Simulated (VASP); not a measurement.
BeSnSb2:

```xyz
8
Lattice="8.6830 -0.0191 -0.0242 -0.0095 4.3305 -0.0114 -0.0170 -0.0160 6.0253" Properties=species:S:1:pos:R:3 pbc="T T T"
Be    0.0249    0.1347   -0.0742
Be    4.4764   -0.3619   -0.1404
Sb    0.0111    2.3064    1.2839
Sb    2.0480   -0.1520    5.0055
Sb    4.2369    2.0352    1.1255
Sb    6.4092   -0.1608    4.7290
Sn    2.1488    2.1545    2.7622
Sn    6.4089    1.9408    3.2859
```

- Program: VASP 6.6.1
- Task: relaxation of cell and atoms
- Functional: PBEsol
- Potentials or basis: VASP PAW PBE potentials, release 64 (Be, Sb, Sn_d)
- Cutoff: 600 eV
- k mesh: 2 × 4 × 4
- Occupations: fermi-dirac, width 0.05 eV
- Spin: no spin polarisation

At the start: pressure 2.0 GPa; volume 28.32 Å³/atom.

Task: How do energy, volume and symmetry change on relaxing?

Result: Over 28 steps the energy falls by 238.0 meV/atom and the volume is 27.89 Å³/atom (-1.5 %); space group P1 (No. 1, to 0.1 Å) before, P-4m2 (No. 115, to 0.1 Å).

Step by step:
```tsv
step	energy change (eV)	largest force (eV/Å)	pressure (GPa)	volume (Å³)
1	0.0000	3.9184	1.99	226.56
2	-1.3787	1.0761	-2.77	238.23
3	-1.3930	0.8669	-3.05	239.64
4	-1.7481	0.5552	0.09	222.52
5	-1.7493	0.5352	0.33	221.53
6	-1.8144	0.4428	0.25	221.65
7	-1.8170	0.4313	0.26	221.67
8	-1.8465	0.2132	-0.11	223.30
9	-1.8495	0.2677	-0.26	224.01
10	-1.8625	0.1804	0.02	222.91
11	-1.8684	0.1996	0.38	221.57
12	-1.8771	0.1421	0.03	223.04
13	-1.8777	0.1634	-0.09	223.57
14	-1.8845	0.1271	-0.16	223.82
15	-1.8918	0.1279	-0.32	224.45
16	-1.8970	0.0983	-0.03	223.25
17	-1.8983	0.0947	0.19	222.33
18	-1.9005	0.0618	0.08	222.82
19	-1.9014	0.0643	-0.04	223.36
20	-1.9021	0.0428	-0.02	223.30
21	-1.9022	0.0468	-0.01	223.27
22	-1.9029	0.0353	0.02	223.13
23	-1.9030	0.0369	0.05	223.01
24	-1.9034	0.0256	-0.03	223.31
25	-1.9034	0.0205	-0.06	223.45
26	-1.9036	0.0218	0.02	223.12
27	-1.9036	0.0192	0.01	223.17
28	-1.9037	0.0084	0.01	223.15
```

Final structure:
```
CELL_PARAMETERS angstrom
8.64190 -0.00035 0.00164
-0.00053 4.31955 0.00057
-0.00057 -0.00047 5.97793
ATOMIC_POSITIONS crystal
Be 0.99681 0.98097 0.99973
Be 0.49679 0.98011 0.99983
Sb 0.99694 0.48103 0.19894
Sb 0.24683 0.98089 0.80093
Sb 0.49704 0.48018 0.19888
Sb 0.74672 0.98184 0.80098
Sn 0.24699 0.48085 0.49982
Sn 0.74694 0.48185 0.49995
```

Caveat: the k points lie up to 0.36 Å⁻¹ apart in the final cell, too coarse for converged energies and pressures of a metal; the PAW data sets were made with another functional, which shifts forces and pressure a little.

Cost: the PBEsol cell relaxation behind this (8 atoms in its input) took 38 min on one MPI rank of AMD EPYC 9R45 (Zen 5). Launch command: `mpirun -np 1 vasp_std > vasp.out`. The host was shared, so the time is rough.
